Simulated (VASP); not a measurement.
A run of VASP 6.6.1:

File INCAR:

```
SYSTEM = CuO
PREC = Accurate ; ENCUT = 600
EDIFF = 1E-6 ; ISMEAR = 0
SIGMA = 0.05 ; LREAL = .FALSE.
LASPH = .TRUE. ; NELM = 200
ALGO = Normal ; ISIF = 2
LWAVE = .FALSE. ; LCHARG = .TRUE.
ISPIN = 2 ; MAGMOM = 1 -1 0 0
LORBIT = 11 ; LMAXMIX = 4
LDAU = .TRUE. ; LDAUTYPE = 2
LDAUL = 2 -1 ; LDAUU = 4 0
LDAUJ = 0 0 ; LDAUPRINT = 1
GGA = PE ; LELF = .TRUE.
LVHAR = .TRUE. ; NBANDS = 29
GGA_COMPAT = .FALSE.
```

File KPOINTS:

```
Automatic mesh
0
G
  5 5 3
  0 0 0
```

The input POSCAR:

```
CuO
1.0
    2.0872091954     -2.0760605474      0.1652846558
    2.0872091954      2.0760605474      0.1652846558
   -0.4124906771      0.0000000000      5.2015957445
Cu O
2 2
Direct
    0.0000000000      0.5000000000      0.0000000000
    0.5000000000      0.0000000000      0.5000000000
    0.5000352668      0.4999647332      0.2500000000
    0.4999647332      0.5000352668      0.7500000000
```

Potentials or basis: VASP PAW PBE potentials, release 64 (Cu, O).

The run is started by

```sh
$ cat potpaw_PBE.64/Cu/POTCAR potpaw_PBE.64/O/POTCAR > POTCAR
$ mpirun -np 1 vasp_std > vasp.out
```

Hardware: 1 thread of Oxide Virtual Turin-like Processor (shared host).

Question: How long does it take, and how much memory?

Answer: Wall time 110 s on 1 thread of Oxide Virtual Turin-like Processor, on a shared host, peak memory 0.17 GiB. Counts: scf iterations 15, k points 24.
